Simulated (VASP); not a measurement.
Input of a VASP 6.6.1 run:

INCAR

```
SYSTEM = TiAl
PREC     = Accurate       ! precision mode
ENCUT    = 500            ! plane-wave cutoff, eV
EDIFF    = 1E-6           ! SCF threshold, eV
ISMEAR   = -1             ! smearing method
SIGMA    = 0.05           ! smearing width, eV
LREAL    = .FALSE.        ! projectors in reciprocal space
LASPH    = .TRUE.         ! aspherical terms in the spheres
NELM     = 120            ! most SCF steps
ALGO     = Normal         ! electronic algorithm
ISIF     = 2              ! what is computed and relaxed
LWAVE    = .FALSE.        ! write WAVECAR
LCHARG   = .FALSE.        ! write CHGCAR
GGA      = PS             ! functional
NBANDS   = 14             ! bands
GGA_COMPAT= .FALSE.
```

KPOINTS

```
Automatic mesh
0
G
  5 5 5
  0 0 0
```

The input POSCAR:

```
TiAl
1.0
    3.0765906251     -0.0055993012      0.0200232613
   -0.0055993012      2.9262308575     -0.0234589685
    0.0200232613     -0.0234589685      2.9501806413
Ti Al
1 1
Direct
    0.5546800000      0.5149600000      0.5025800000
    0.9863400000      0.9983500000      0.9785000000
```

Potentials or basis: VASP PAW PBE potentials, release 64 (Ti_sv, Al).

Run with:

```sh
$ cat potpaw_PBE.64/Ti_sv/POTCAR potpaw_PBE.64/Al/POTCAR > POTCAR
$ mpirun -np 1 vasp_std > vasp.out
```

Problem. Predict the band gap on the k mesh.

Solution. Zero (an odd number of electrons rules out a gap without spin polarisation).

Problem. Predict the largest force.

Solution. 2.511 eV/Å.

Problem. What does it give for the pressure?

Solution. 31.8 GPa.

Stress tensor (GPa, compression positive):
```
29.29  1.96  0.61
 1.96 33.29  2.35
 0.61  2.35 32.69
```

Caveat: the k points lie up to 0.43 Å⁻¹ apart, too coarse for converged energies and pressures of a metal; the PAW data sets were made with another functional, which shifts forces and pressure a little.

Cost: the PBEsol single point behind this (2 atoms in its input) took 13 s (wall time) on one MPI rank of Intel Xeon 8481C. The host was shared with other jobs, which can slow a run.
